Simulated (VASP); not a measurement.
# Sn (Immm) in VASP: notebook

Aim: see how the results for Sn move with the level of theory and the settings. Levels: r2SCAN+D4, r2SCAN+rVV10, PBE. Tasks: relaxation of cell and atoms, single point.

All numbers are computed with VASP 6.6.1; they aren't measurements. Logs are shortened: lines on timing, memory, paths and dates and some standing lists are left out, and cuts for length are marked.

## (1) The cell of the first run

Symmetry: Immm, No. 71, orthorhombic system. The conventional cell has a = 3.453 Å, b = 3.551 Å, c = 4.677 Å, α = 90.00°, β = 90.00°, γ = 90.00°. Within 4.7 Å of Sn (site symmetry mmm) lie 14 Sn at 3.41 to 4.68 Å.

## (2) Relaxation of cell and atoms, r2SCAN+D4

Contents of POSCAR:

```
Sn
1.0
   -1.7265390000      1.7755470000      2.3383420000
    1.7265390000     -1.7755470000      2.3383420000
    1.7265390000      1.7755470000     -2.3383420000
Sn
1
Direct
    0.0000000000      0.0000000000      0.0000000000
```

Contents of INCAR.step1:

```
  PREC = Accurate
  ENCUT = 600
  ISMEAR = -1
  SIGMA = 0.05
  LREAL = F
  LASPH = T
  NELM = 80
  GGA = PE
  ALGO = Normal
  EDIFF = 1E-4
  LWAVE = T
  LCHARG = F
```

Contents of INCAR.step2:

```
  PREC = Accurate
  ENCUT = 600
  EDIFF = 1E-7
  ISMEAR = -1
  SIGMA = 0.05
  LREAL = F
  LASPH = T
  NELM = 80
  ALGO = Normal
  ISIF = 3
  LWAVE = F
  LCHARG = F
  METAGGA = R2SCAN
  LMIXTAU = T
  IVDW = 13
  VDW_S6 = 1.0
  VDW_S8 = 0.6018749
  VDW_A1 = 0.51559235
  VDW_A2 = 5.77342911
  IBRION = 2
  NSW = 60
  EDIFFG = -0.01
  ISTART = 1
```

Contents of KPOINTS:

```
regular mesh
0
Gamma
  11 11 11
```

Potentials or basis: VASP PAW PBE potentials, release 64 (Sn_d).

Launch:

```
> cat potpaw_PBE.64/Sn_d/POTCAR > POTCAR
> cp INCAR.step1 INCAR
> mpirun -np 1 vasp_std > vasp.out
> cp INCAR.step2 INCAR
> mpirun -np 1 vasp_std > vasp.out
```

OUTCAR:

```text
PREC = Accurate
   ENCUT = 600
   EDIFF = 1E-7
   ISMEAR = -1
   LREAL = F
   LASPH = T
   NELM = 80
   ISIF = 3
   METAGGA = R2SCAN
   IVDW = 13
   IBRION = 2
   NSW = 60
   EDIFFG = -0.01
   ISTART = 1

 ion  position               nearest neighbor table
   1  0.000  0.000  0.000-

  LATTYP: Found a body centered orthorhombic cell.
 ALAT       =     3.4530780000
 B/A-ratio  =     1.0283851103
 C/A-ratio  =     1.3543522620

  Lattice vectors:

 A1 = (  -1.7265390000,   1.7755470000,   2.3383420000)
 A2 = (   1.7265390000,  -1.7755470000,   2.3383420000)
 A3 = (   1.7265390000,   1.7755470000,  -2.3383420000)

Analysis of symmetry for initial positions (statically):
=====================================================================
 Subroutine PRICEL returns:
 Original cell was already a primitive cell.

 Routine SETGRP: Setting up the symmetry group for a
 body centered orthorhombic supercell.

 Subroutine GETGRP returns: Found  8 space group operations
 (whereof  8 operations were pure point group operations)
 out of a pool of  8 trial point group operations.

The static configuration has the point symmetry D_2h.

Analysis of symmetry for dynamics (positions and initial velocities):
=====================================================================
 Subroutine PRICEL returns:
 Original cell was already a primitive cell.

 Routine SETGRP: Setting up the symmetry group for a
 body centered orthorhombic supercell.

 Subroutine GETGRP returns: Found  8 space group operations
 (whereof  8 operations were pure point group operations)
 out of a pool of  8 trial point group operations.

The dynamic configuration has the point symmetry D_2h.

 Subroutine INISYM returns: Found  8 space group operations
 (whereof  8 operations are pure point group operations),
 and found     1 'primitive' translations

----------------------------------------------------------------------------------------

                                     Primitive cell

  volume of cell :      28.6732

  direct lattice vectors                    reciprocal lattice vectors
    -1.726539000  1.775547000  2.338342000     0.000000000  0.281603359  0.213826720
     1.726539000 -1.775547000  2.338342000     0.289596702  0.000000000  0.213826720
     1.726539000  1.775547000 -2.338342000     0.289596702  0.281603359  0.000000000

  length of vectors
     3.406075069  3.406075069  3.406075069     0.353584952  0.359983494  0.403938983

  position of ions in fractional coordinates (direct lattice)
     0.000000000  0.000000000  0.000000000

[... 81 lines left out ...]
   ISIF   =      3    stress and relaxation
   ISYM   =      2    0-nonsym 1-usesym 2-fastsym
   POTIM  = 0.5000    time-step for ionic-motion
   TEBEG  =    0.0;   TEEND  =   0.0 temperature during run
   PSTRESS=    0.0 pullay stress
   NELECT =      14.0000    total number of electrons
   NUPDOWN=      -1.0000    fix difference up-down
   EMIN   =  10.00;   EMAX   =-10.00  energy-range for DOS
   EFERMI =   0.00;   METHOD = LEGACY
   ISMEAR =    -1;   SIGMA  =   0.05  broadening in eV -4-tet -1-fermi 0-gaus
   EFERMI_NEDOS =   21; number of points for ismear=-14 and -15
   IALGO  =     38    algorithm
   IMIX   =      4    mixing-type and parameters
     AMIX     =   0.40;   BMIX     =  1.00
     AMIX_MAG =   1.60;   BMIX_MAG =  1.00
  volume/ion in A,a.u.               =      28.67       193.50
  Fermi-wavevector in a.u.,A,eV,Ry     =   1.289116  2.436076 22.610433  1.661820
  Thomas-Fermi vector in A             =   2.421028
   LORBIT       =      0    0 simple, 1 ext, 2 COOP (PROOUT), +10 PAW based schemes
   METAGGA = R2SCAN    functional components
   LHFCALC =     F    Hartree Fock is set to
   AEXX    =    0.0000 exact exchange contribution
   IVDW    =    13    specifies the selected vdW correction
   LEPSILON=     F    determine dielectric tensor
   LRPA    =     F    only Hartree local field effects (RPA)
 conjugate gradient relaxation of ions
 non-spin polarized calculation
  energy-cutoff  :      600.00
  volume of cell :       28.67
 maximum number of plane-waves:       971
   NGX = 13   NGY = 13   NGZ = 13

--------------------------------------- Ionic step        1  -------------------------------------------

 number of electron      13.9999998 magnetization

 Free energy of the ion-electron system (eV)
  ---------------------------------------------------
  ext. energy  EPLUGINS =         0.00000000
  ---------------------------------------------------
  free energy    TOTEN  =       -24.50110095 eV

  energy without entropy =      -24.49751866  energy(sigma->0) =      -24.49930981

------------------------ aborting loop because EDIFF is reached ----------------------------------------

  DFT-D4 for vdW energy calculation

  Edisp (eV):   -0.13206
[... 102 lines left out ...]
  FREE ENERGIE OF THE ION-ELECTRON SYSTEM (eV)
  ---------------------------------------------------
  free  energy   TOTEN  =       -24.6502128544 eV

  energy  without entropy=      -24.6461777282  energy(sigma->0) =      -24.64819529

[... ionic steps 4 to 7 ...]

--------------------------------------- Ionic step        8  -------------------------------------------

 number of electron      14.0000006 magnetization

------------------------ aborting loop because EDIFF is reached ----------------------------------------
[... 73 lines left out ...]
--------------------------------------- Ionic step       10  -------------------------------------------

 number of electron      14.0000006 magnetization

 Free energy of the ion-electron system (eV)
  ---------------------------------------------------
  ext. energy  EPLUGINS =         0.00000000
  ---------------------------------------------------
  free energy    TOTEN  =       -24.51179163 eV

  energy without entropy =      -24.50707251  energy(sigma->0) =      -24.50943207

 E-fermi :   8.1679     XC(G=0): -11.3133

 val. band max:        8.1661937020   @ k =   0.1818   0.1818   0.0909
 cond. band min:       8.1679483695   @ k =  -0.3636   0.1818  -0.0000
 fundamental gap:      0.0017546675
 Fermi energy:         8.1679444006

 k-point     1 :       0.0000    0.0000    0.0000
  band No.  band energies     occupation
      1     -14.1001      2.00000
      2     -14.0996      2.00000
      3     -14.0797      2.00000
      4     -14.0227      2.00000
      5     -13.9937      2.00000
      6      -3.6025      2.00000
      7      16.3830      0.00000
      8      16.4498      0.00000
      9      16.4665      0.00000
     10      19.4585      0.00000
     11      20.5464      0.00000
[... 309 lines left out ...]
 k-point    24 :      -0.4545    0.1818    0.0000
  band No.  band energies     occupation
      1     -14.1182      2.00000
      2     -14.0653      2.00000
      3     -14.0292      2.00000
      4     -13.9736      2.00000
      5     -13.9208      2.00000
      6       0.3455      2.00000
      7       5.6922      2.00000
      8      11.0243      0.00000
      9      12.6089      0.00000
     10      16.0983      0.00000
     11      21.6648      0.00000

 [... further k-points ...]

------------------------ aborting loop because EDIFF is reached ----------------------------------------

  DFT-D4 for vdW energy calculation

  Edisp (eV):   -0.13986
[... 24 lines left out ...]
  FREE ENERGIE OF THE ION-ELECTRON SYSTEM (eV)
  ---------------------------------------------------
  free  energy   TOTEN  =       -24.6516534431 eV

  energy  without entropy=      -24.6469343251  energy(sigma->0) =      -24.64929388

 reached required accuracy - stopping structural energy minimisation
```

OUTCAR.step1:

```text
PREC = Accurate
   ENCUT = 600
   ISMEAR = -1
   LREAL = F
   LASPH = T
   NELM = 80
[... 551 lines left out ...]

 POSITION                                       TOTAL-FORCE (eV/Angst)
 -----------------------------------------------------------------------------------
      0.00000      0.00000      0.00000        -0.000000      0.000000     -0.000000
 -----------------------------------------------------------------------------------
    total drift:                               -0.000000     -0.000000      0.000000

  FREE ENERGIE OF THE ION-ELECTRON SYSTEM (eV)
  ---------------------------------------------------
  free  energy   TOTEN  =        -3.7879925829 eV

  energy  without entropy=       -3.7844604596  energy(sigma->0) =       -3.78622652
```

OSZICAR.step1:

```text
N       E                     dE             d eps       ncg     rms          rms(c)
DAV:   1     0.752768659559E+02    0.75277E+02   -0.82062E+03  4794   0.203E+03
DAV:   2     0.778551550902E+00   -0.74498E+02   -0.72731E+02  4899   0.345E+02
DAV:   3    -0.369645270896E+01   -0.44750E+01   -0.44458E+01  5397   0.768E+01
DAV:   4    -0.379497741262E+01   -0.98525E-01   -0.98494E-01  5415   0.123E+01
DAV:   5    -0.379870087242E+01   -0.37235E-02   -0.37234E-02  5853   0.228E+00    0.119E+00
DAV:   6    -0.379065069738E+01    0.80502E-02   -0.10745E-02  5667   0.188E+00    0.656E-01
DAV:   7    -0.378809186309E+01    0.25588E-02   -0.72494E-03  5622   0.148E+00    0.870E-02
DAV:   8    -0.378799258292E+01    0.99280E-04   -0.60683E-04  5424   0.479E-01
   1 F= -.37879926E+01 E0= -.37862265E+01  d E =-.353212E-02
```

Run time: 27 min. Hardware: 1 thread of AMD EPYC 9R45 (Zen 5), shared host; peak memory 0.21 GiB.

Results:

- Free energy: -24.6517 eV
- Relaxed volume: 26.98 Å³/atom
- Relaxed cell: a = 3.349 Å, b = 3.349 Å, c = 3.349 Å, α = 118.96°, β = 118.92°, γ = 91.85°
- Space group after relaxing (to 0.1 Å): I4/mmm (No. 139)
- Energy gained by relaxing: 18.5 meV/atom
- Ionic steps: 10
- Pressure after relaxing: 0.0 GPa
- Band gap on the k mesh: zero (bands 7 and 8 overlap by 10.20 eV)
- Dispersion energy per atom: -0.140 eV

The path:
| step | energy change (eV) | largest force (eV/Å) | pressure (GPa) | volume (Å³) |
| --- | --- | --- | --- | --- |
| 1 | 0.0000 | 0.0000 | -2.87 | 28.67 |
| 2 | -0.0162 | 0.0000 | 0.85 | 26.60 |
| 3 | -0.0171 | 0.0000 | 0.12 | 26.95 |
| 4 | -0.0179 | 0.0000 | 0.09 | 26.96 |
| 5 | -0.0182 | 0.0000 | 0.05 | 26.98 |
| 6 | -0.0182 | 0.0000 | 0.04 | 26.98 |
| 7 | -0.0183 | 0.0000 | -0.03 | 27.01 |
| 8 | -0.0184 | 0.0000 | -0.17 | 27.07 |
| 9 | -0.0185 | 0.0000 | -0.08 | 27.02 |
| 10 | -0.0185 | 0.0000 | -0.01 | 26.98 |

Final structure:
```yaml
crystal:
  lattice:
    - [-1.70094, 1.70212, 2.32995]
    - [1.70094, -1.70212, 2.32995]
    - [1.70094, 1.70212, -2.32995]
  atoms:
    - { symbol: Sn, position: [0.00000, 0.00000, 0.00000] }
```

Caveat: the PAW data sets were made with another functional, which shifts forces and pressure a little; spin-orbit coupling is left out, which moves the levels of the heavy elements.

## (3) Relaxation of cell and atoms, r2SCAN+rVV10

POSCAR is that of step 2.

Contents of INCAR.step1:

```
PREC = Accurate
ENCUT = 600
ISMEAR = -1
SIGMA = 0.05
LREAL = False
LASPH = True
NELM = 60
GGA = PE
ALGO = Normal
EDIFF = 1E-4
LWAVE = True
LCHARG = False
```

Contents of INCAR.step2:

```
PREC = Accurate
ENCUT = 600
EDIFF = 1E-6
ISMEAR = -1
SIGMA = 0.05
LREAL = False
LASPH = True
NELM = 60
ALGO = Normal
ISIF = 3
LWAVE = False
LCHARG = False
METAGGA = R2SCAN
LMIXTAU = True
LUSE_VDW = True
IVDW_NL = 2
BPARAM = 11.95
CPARAM = 0.0093
IBRION = 2
NSW = 60
EDIFFG = -0.01
ISTART = 1
```

KPOINTS is that of step 2.

Potentials or basis: VASP PAW PBE potentials, release 64 (Sn_d).

Launch:

```
> cat potpaw_PBE.64/Sn_d/POTCAR > POTCAR
> cp INCAR.step1 INCAR
> mpirun -np 1 vasp_std > vasp.out
> cp INCAR.step2 INCAR
> mpirun -np 1 vasp_std > vasp.out
```

OUTCAR:

```text
PREC = Accurate
   ENCUT = 600
   EDIFF = 1E-6
   ISMEAR = -1
   LREAL = False
   LASPH = True
   NELM = 60
   ISIF = 3
   METAGGA = R2SCAN
   IVDW_NL = 2
   BPARAM = 11.95
   IBRION = 2
   NSW = 60
   EDIFFG = -0.01
   ISTART = 1

 ion  position               nearest neighbor table
   1  0.000  0.000  0.000-

  LATTYP: Found a body centered orthorhombic cell.
 ALAT       =     3.4530780000
 B/A-ratio  =     1.0283851103
 C/A-ratio  =     1.3543522620

  Lattice vectors:

 A1 = (  -1.7265390000,   1.7755470000,   2.3383420000)
 A2 = (   1.7265390000,  -1.7755470000,   2.3383420000)
 A3 = (   1.7265390000,   1.7755470000,  -2.3383420000)

Analysis of symmetry for initial positions (statically):
[... 358 lines left out ...]
  energy without entropy =      -24.15829628  energy(sigma->0) =      -24.16068652

 E-fermi :   8.1521     XC(G=0): -11.3425

 val. band max:        8.1510550699   @ k =  -0.3636   0.1818  -0.0000
 cond. band min:       8.1557867910   @ k =  -0.1818   0.3636   0.0000
 fundamental gap:      0.0047317211
 Fermi energy:         8.1520589626

 k-point     1 :       0.0000    0.0000    0.0000
  band No.  band energies     occupation
      1     -14.0816      2.00000
      2     -14.0811      2.00000
      3     -14.0616      2.00000
      4     -14.0033      2.00000
      5     -13.9752      2.00000
      6      -3.6222      2.00000
      7      16.3799      0.00000
      8      16.4443      0.00000
      9      16.4613      0.00000
     10      19.4366      0.00000
     11      20.5317      0.00000
[... 309 lines left out ...]
 k-point    24 :      -0.4545    0.1818    0.0000
  band No.  band energies     occupation
      1     -14.0999      2.00000
      2     -14.0468      2.00000
      3     -14.0106      2.00000
      4     -13.9547      2.00000
      5     -13.9016      2.00000
      6       0.3320      2.00000
      7       5.6719      2.00000
      8      11.0190      0.00000
      9      12.5932      0.00000
     10      16.0679      0.00000
     11      21.6516      0.00000

 [... further k-points ...]
[... 5 lines left out ...]
  --------------------------------------------------------------------------------------
  -------------------------------------------------------------------------------------
  Total        0.0001774     -0.0071448      0.0017401      0.0000000      0.0000000      0.0000000
  in kB        0.0105366     -0.4244608      0.1033790      0.0000000      0.0000000      0.0000000
  external PRESSURE =      -0.1035151 kB  Pullay stress =       0.0000000 kB
[... 16 lines left out ...]
  FREE ENERGIE OF THE ION-ELECTRON SYSTEM (eV)
  ---------------------------------------------------
  free  energy   TOTEN  =       -24.1630767661 eV

  energy  without entropy=      -24.1582962806  energy(sigma->0) =      -24.16068652

 reached required accuracy - stopping structural energy minimisation
```

OUTCAR.step1:

```text
PREC = Accurate
   ENCUT = 600
   ISMEAR = -1
   LREAL = False
   LASPH = True
   NELM = 60
[... 552 lines left out ...]
 POSITION                                       TOTAL-FORCE (eV/Angst)
 -----------------------------------------------------------------------------------
      0.00000      0.00000      0.00000        -0.000000      0.000000     -0.000000
 -----------------------------------------------------------------------------------
    total drift:                               -0.000000     -0.000000      0.000000

  FREE ENERGIE OF THE ION-ELECTRON SYSTEM (eV)
  ---------------------------------------------------
  free  energy   TOTEN  =        -3.7879925829 eV

  energy  without entropy=       -3.7844604596  energy(sigma->0) =       -3.78622652
```

OSZICAR.step1:

```text
N       E                     dE             d eps       ncg     rms          rms(c)
DAV:   1     0.752768659559E+02    0.75277E+02   -0.82062E+03  4794   0.203E+03
DAV:   2     0.778551550902E+00   -0.74498E+02   -0.72731E+02  4899   0.345E+02
DAV:   3    -0.369645270896E+01   -0.44750E+01   -0.44458E+01  5397   0.768E+01
DAV:   4    -0.379497741262E+01   -0.98525E-01   -0.98494E-01  5415   0.123E+01
DAV:   5    -0.379870087242E+01   -0.37235E-02   -0.37234E-02  5853   0.228E+00    0.119E+00
DAV:   6    -0.379065069738E+01    0.80502E-02   -0.10745E-02  5667   0.188E+00    0.656E-01
DAV:   7    -0.378809186309E+01    0.25588E-02   -0.72494E-03  5622   0.148E+00    0.870E-02
DAV:   8    -0.378799258292E+01    0.99280E-04   -0.60683E-04  5424   0.479E-01
   1 F= -.37879926E+01 E0= -.37862265E+01  d E =-.353212E-02
```

It took 24 min on 1 thread of AMD EPYC 9R45 (Zen 5), shared host; peak memory 0.31 GiB.

What came out:

```yaml
Free_energy: -24.1631 eV
Relaxed_volume: 26.97 Å³/atom
Relaxed_cell: a = 3.349 Å, b = 3.349 Å, c = 3.349 Å, α = 119.00°, β = 118.95°, γ = 91.79°
Space_group_after_relaxing_to_0.1_Å: I4/mmm (No. 139)
Energy_gained_by_relaxing: 19.1 meV/atom
Ionic_steps: 10
Pressure_after_relaxing: 0.0 GPa
Band_gap_on_the_k_mesh: zero (bands 7 and 8 overlap by 10.21 eV)
```

Step by step:
```tsv
step	energy change (eV)	largest force (eV/Å)	pressure (GPa)	volume (Å³)
1	0.0000	0.0000	-2.93	28.67
2	-0.0168	0.0000	0.90	26.55
3	-0.0177	0.0000	0.13	26.92
4	-0.0185	0.0000	0.10	26.94
5	-0.0188	0.0000	0.03	26.96
6	-0.0188	0.0000	0.04	26.95
7	-0.0189	0.0000	-0.03	26.98
8	-0.0190	0.0000	-0.19	27.05
9	-0.0191	0.0000	-0.08	27.01
10	-0.0191	0.0000	-0.01	26.97
```

Final structure:
```yaml
crystal:
  lattice:
    - [-1.70006, 1.70126, 2.33113]
    - [1.70006, -1.70126, 2.33113]
    - [1.70006, 1.70126, -2.33113]
  atoms:
    - { symbol: Sn, position: [0.00000, 0.00000, 0.00000] }
```

Caveat: the PAW data sets were made with another functional, which shifts forces and pressure a little; spin-orbit coupling is left out, which moves the levels of the heavy elements.

## (4) Single point, PBE

Contents of INCAR:

```
PREC     = Accurate       # precision mode
ENCUT    = 520            # plane-wave cutoff, eV
EDIFF    = 1E-7           # SCF threshold, eV
ISMEAR   = 0              # smearing method
SIGMA    = 0.019000000000000003 # smearing width, eV
LREAL    = F              # projectors in reciprocal space
LASPH    = T              # aspherical terms in the spheres
NELM     = 80             # most SCF steps
ALGO     = Fast           # electronic algorithm
ISIF     = 2              # what is computed and relaxed
LWAVE    = F              # write WAVECAR
LCHARG   = F              # write CHGCAR
GGA      = PE             # functional
NBANDS   = 13             # bands
```

KPOINTS is that of step 3.

POSCAR is that of step 3.

Launch:

```
> cat potpaw_PBE.64/Sn_d/POTCAR > POTCAR
> mpirun -np 1 vasp_std > vasp.out
```

It took 92 s on 1 thread of Intel Xeon Platinum 8259CL at 2.50GHz (Skylake/Cascade Lake), shared host; peak memory 0.2 GiB.

The run converged. Its results:

```
Free energy            : -3.7862 eV
Pressure               : -1.1 GPa
Band gap on the k mesh : zero (bands 7 and 8 overlap by 8.80 eV)
```

Stress tensor (GPa, compression positive):
```
-0.30  0.00  0.00
 0.00 -2.31  0.00
 0.00  0.00 -0.60
```

Levels at points of the mesh, in eV from the Fermi level:
| k point | band 3 | band 4 | band 5 | band 6 | band 7 | band 8 | band 9 | band 10 | band 11 | band 12 |
| --- | --- | --- | --- | --- | --- | --- | --- | --- | --- | --- |
| (0.00, 0.00, 0.00) | -21.54 | -21.51 | -21.48 | -10.78 | 7.01 | 7.16 | 7.56 | 10.60 | 11.11 | 11.62 |

Caveat: spin-orbit coupling is left out, which moves the levels of the heavy elements.

(Continued in part 2 of 2.)

The gap in the log of VASP goes by the Fermi energy; the results here count the filled bands.